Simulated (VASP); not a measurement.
# Si (P1) in VASP: single point with PBEsol

Aim: the single point of Si with PBEsol.

Program: VASP 6.6.1. These are calculated values, not measurements. Logs are shortened: lines on timing, memory, paths and dates and some standing lists are left out, and cuts for length are marked.

## (1) The cell of the first run

The typed cell holds 16 atoms: a = 7.699 Å, b = 7.699 Å, c = 7.699 Å, α = 60.00°, β = 60.00°, γ = 60.00°.

## (2) Single point, PBEsol

Contents of INCAR:

```
ALGO     = Normal         # electronic algorithm
EDIFF    = 1E-6           # SCF threshold, eV
ENCUT    = 520            # plane-wave cutoff, eV
GGA      = PS             # functional
ISIF     = 2              # what is computed and relaxed
ISMEAR   = -1             # smearing method
LASPH    = True           # aspherical terms in the spheres
LCHARG   = False          # write CHGCAR
LREAL    = Auto         
LWAVE    = False          # write WAVECAR
NBANDS   = 46             # bands
NELM     = 60             # most SCF steps
PREC     = Accurate       # precision mode
SIGMA    = 0.026          # smearing width, eV
```

Contents of KPOINTS:

```
k-points
0
Gamma
  2 2 2
```

Contents of POSCAR:

```
Si
1.0
    0.0000000000      5.4442394761      5.4442394761
    5.4442394761      0.0000000000      5.4442394761
    5.4442394761      5.4442394761      0.0000000000
Si
16
Direct
    0.1310289533      0.1347589509      0.1195244998
   -0.0015408029      0.0031860281      0.0060082772
    0.1381754978      0.1210195663      0.6252045883
    0.0052720862      0.0062152850      0.4799341600
    0.1152213276      0.6227789051      0.1302829354
   -0.0068999536      0.5089618141     -0.0043120807
    0.1256166271      0.6236597444      0.6167787098
    0.0073563076      0.4984608983      0.4979669818
    0.6198747345      0.1204931383      0.1371665415
    0.5075991811     -0.0010189669      0.0027834007
    0.6281330046      0.1248825484      0.6111793051
    0.4992861743     -0.0113285796      0.5027797752
    0.6250864818      0.6305724638      0.1306407448
    0.4904000847      0.5055472876      0.0045263439
    0.6183203393      0.6192385575      0.6329578291
    0.4970697949      0.4925725644      0.5065776427
```

Potentials or basis: VASP PAW PBE potentials, release 64 (Si).

Launch:

```bash
$ cat potpaw_PBE.64/Si/POTCAR > POTCAR
$ mpirun -np 1 vasp_std > vasp.out
```

OUTCAR:

```text
EDIFF = 1E-6
   ENCUT = 520
   GGA = PS
   ISIF = 2
   ISMEAR = -1
   LASPH = True
   LREAL = Auto
   NELM = 60
   PREC = Accurate

 ion  position               nearest neighbor table
   1  0.131  0.135  0.120-   4 2.27   6 2.35  10 2.37   2 2.38
   2  0.998  0.003  0.006-   1 2.38   9 2.38   5 2.39   3 2.40
   3  0.138  0.121  0.625-  12 2.27   8 2.37   2 2.40   4 2.47
   4  0.005  0.006  0.480-   1 2.27  11 2.37   7 2.41   3 2.47
   5  0.115  0.623  0.130-   8 2.31   6 2.33  14 2.36   2 2.39
   6  0.993  0.509  0.996-  13 2.32   5 2.33   1 2.35   7 2.38
[... 8 lines left out ...]
  15  0.618  0.619  0.633-  12 2.32  14 2.34  16 2.35   8 2.45
  16  0.497  0.493  0.507-  11 2.31   7 2.34  15 2.35  13 2.37

  LATTYP: Found a face centered cubic cell.
 ALAT       =    10.8884789522

  Lattice vectors:

 A1 = (   0.0000000000,   5.4442394761,   5.4442394761)
 A2 = (   5.4442394761,   0.0000000000,   5.4442394761)
 A3 = (   5.4442394761,   5.4442394761,   0.0000000000)

Analysis of symmetry for initial positions (statically):
=====================================================================
 Subroutine PRICEL returns:
 Original cell was already a primitive cell.

 Routine SETGRP: Setting up the symmetry group for a
 face centered cubic supercell.

 Subroutine GETGRP returns: Found  1 space group operations
 (whereof  1 operations were pure point group operations)
 out of a pool of 48 trial point group operations.

The static configuration has the point symmetry C_1 .

Analysis of symmetry for dynamics (positions and initial velocities):
=====================================================================
 Subroutine PRICEL returns:
 Original cell was already a primitive cell.

 Routine SETGRP: Setting up the symmetry group for a
 face centered cubic supercell.

 Subroutine GETGRP returns: Found  1 space group operations
 (whereof  1 operations were pure point group operations)
 out of a pool of 48 trial point group operations.

The dynamic configuration has the point symmetry C_1 .

 Subroutine INISYM returns: Found  1 space group operations
 (whereof  1 operations are pure point group operations),
 and found     1 'primitive' translations

----------------------------------------------------------------------------------------

                                     Primitive cell

  volume of cell :     322.7317

[... 104 lines left out ...]
   NFREE  =      0    steps in history (QN), initial steepest desc. (CG)
   ISIF   =      2    stress and relaxation
   ISYM   =      2    0-nonsym 1-usesym 2-fastsym
   POTIM  = 0.5000    time-step for ionic-motion
   TEBEG  =    0.0;   TEEND  =   0.0 temperature during run
   PSTRESS=    0.0 pullay stress
   NELECT =      64.0000    total number of electrons
   NUPDOWN=      -1.0000    fix difference up-down
   EMIN   =  10.00;   EMAX   =-10.00  energy-range for DOS
   EFERMI =   0.00;   METHOD = LEGACY
   ISMEAR =    -1;   SIGMA  =   0.03  broadening in eV -4-tet -1-fermi 0-gaus
   EFERMI_NEDOS =   21; number of points for ismear=-14 and -15
   IALGO  =     38    algorithm
   IMIX   =      4    mixing-type and parameters
     AMIX     =   0.40;   BMIX     =  1.00
     AMIX_MAG =   1.60;   BMIX_MAG =  1.00
  volume/ion in A,a.u.               =      20.17       136.12
  Fermi-wavevector in a.u.,A,eV,Ry     =   0.954672  1.804069 12.400336  0.911399
  Thomas-Fermi vector in A             =   2.083440
   LORBIT       =      0    0 simple, 1 ext, 2 COOP (PROOUT), +10 PAW based schemes
   GGA     = PS    functional components
   LHFCALC =     F    Hartree Fock is set to
   AEXX    =    0.0000 exact exchange contribution
   IVDW    =     0    specifies the selected vdW correction
   LEPSILON=     F    determine dielectric tensor
   LRPA    =     F    only Hartree local field effects (RPA)
 non-spin polarized calculation
  energy-cutoff  :      520.00
  volume of cell :      322.73
 maximum number of plane-waves:      8694
 NGX is ok and might be reduce to    60

 number of electron      64.0000000 magnetization

 Free energy of the ion-electron system (eV)
  ---------------------------------------------------
  ext. energy  EPLUGINS =         0.00000000
  ---------------------------------------------------
  free energy    TOTEN  =       -89.96980859 eV

  energy without entropy =      -89.96973056  energy(sigma->0) =      -89.96976958

 E-fermi :   6.0005     XC(G=0):  -9.5048

 val. band max:        5.8069180541   @ k =   0.0000   0.0000   0.0000
 cond. band min:       6.1909406104   @ k =   0.0000   0.0000   0.0000
 fundamental gap:      0.3840225562
 Fermi energy:         6.0005353394

 k-point     1 :       0.0000    0.0000    0.0000
  band No.  band energies     occupation
      1      -6.2096      2.00000
      2      -4.0176      2.00000
      3      -3.8950      2.00000
      4      -3.8308      2.00000
      5      -3.7690      2.00000
      6      -2.2607      2.00000
[... 365 lines left out ...]
     43       9.9095      0.00000
     44       9.9749      0.00000
 [bands above 44 left out]

------------------------ aborting loop because EDIFF is reached ----------------------------------------

  FORCE on cell =-STRESS in cart. coord.  units (eV):
  Direction    XX          YY          ZZ          XY          YZ          ZX
  --------------------------------------------------------------------------------------
  -------------------------------------------------------------------------------------
  Total        1.0761016      0.8627042      0.8765481      0.1878122     -0.1204074     -0.5254927
  in kB        5.3422254      4.2828301      4.3515572      0.9323796     -0.5977535     -2.6087689
  external PRESSURE =       4.6588709 kB  Pullay stress =       0.0000000 kB

 VOLUME and BASIS-vectors are now :
 -----------------------------------------------------------------------------
  energy-cutoff  :      520.00
  volume of cell :      322.73
      direct lattice vectors                 reciprocal lattice vectors
     0.000000000  5.444239476  5.444239476    -0.091840192  0.091840192  0.091840192
     5.444239476  0.000000000  5.444239476     0.091840192 -0.091840192  0.091840192
     5.444239476  5.444239476  0.000000000     0.091840192  0.091840192 -0.091840192

 POSITION                                       TOTAL-FORCE (eV/Angst)
 -----------------------------------------------------------------------------------
      1.38438      1.36407      1.44701        -0.666305     -0.459217      0.154724
      0.05006      5.46856      5.45320        -0.225023     -0.014845     -0.025812
      4.06262      4.15602      1.41112         0.341783     -0.987850     -1.081612
      2.64671      2.64158      0.06254         0.860736      1.130319     -0.344593
      4.09985      1.33658      4.01785         0.108242     -0.160538      0.800214
      8.19167     10.82744      8.17758        -0.409699      0.095515      0.160269
[... 8 lines left out ...]
      6.81726      6.81226      6.73757        -0.557711      0.537768      0.248150
      5.43961      5.46410      5.38785         0.026129     -0.210076      0.410508
 -----------------------------------------------------------------------------------
    total drift:                               -0.001723      0.001077      0.004066

  FREE ENERGIE OF THE ION-ELECTRON SYSTEM (eV)
  ---------------------------------------------------
  free  energy   TOTEN  =       -89.9698085910 eV

  energy  without entropy=      -89.9697305618  energy(sigma->0) =      -89.96976958
```

stdout:

```text
POSCAR found type information on POSCAR Si
 POSCAR found :  1 types and      16 ions
 scaLAPACK will be used
 -----------------------------------------------------------------------------
|                                                                             |
|                                                                             |
|     You enforced a specific xc type in the INCAR file but a different       |
|     I HOPE YOU KNOW WHAT YOU ARE DOING!                                     |
|                                                                             |
 -----------------------------------------------------------------------------

 LDA part: xc-table for (Slater+PW92), standard interpolation
 POSCAR, INCAR and KPOINTS ok, starting setup
 FFT: planning ... GRIDC
 FFT: planning ... GRID_SOFT
 FFT: planning ... GRID
 WAVECAR not read
 entering main loop
```

Wall time 1.7 min (1 thread of Intel Xeon 6975P-C (Granite Rapids), shared host); peak memory 0.46 GiB.

What came out:

- Free energy: -89.9698 eV
- Pressure: 0.5 GPa
- Largest force: 1.504 eV/Å
- Band gap on the k mesh: 0.38 eV

Forces on the atoms (eV/Å):
```
Si  -0.666 -0.459  0.155
Si  -0.225 -0.015 -0.026
Si   0.342 -0.988 -1.082
Si   0.861  1.130 -0.345
Si   0.108 -0.161  0.800
Si  -0.410  0.096  0.160
Si   0.852  0.108  0.516
Si  -0.024 -0.410 -1.137
Si  -0.068 -0.383  1.020
Si  -0.328 -0.874  0.324
Si   0.195  0.901 -0.431
Si   0.081  0.485  0.352
Si  -0.280 -0.393 -0.816
Si   0.093  0.634 -0.150
Si  -0.558  0.538  0.248
Si   0.026 -0.210  0.411
```

Caveat: the k points lie up to 0.50 Å⁻¹ apart; the PAW data sets were made with another functional, which shifts forces and pressure a little.
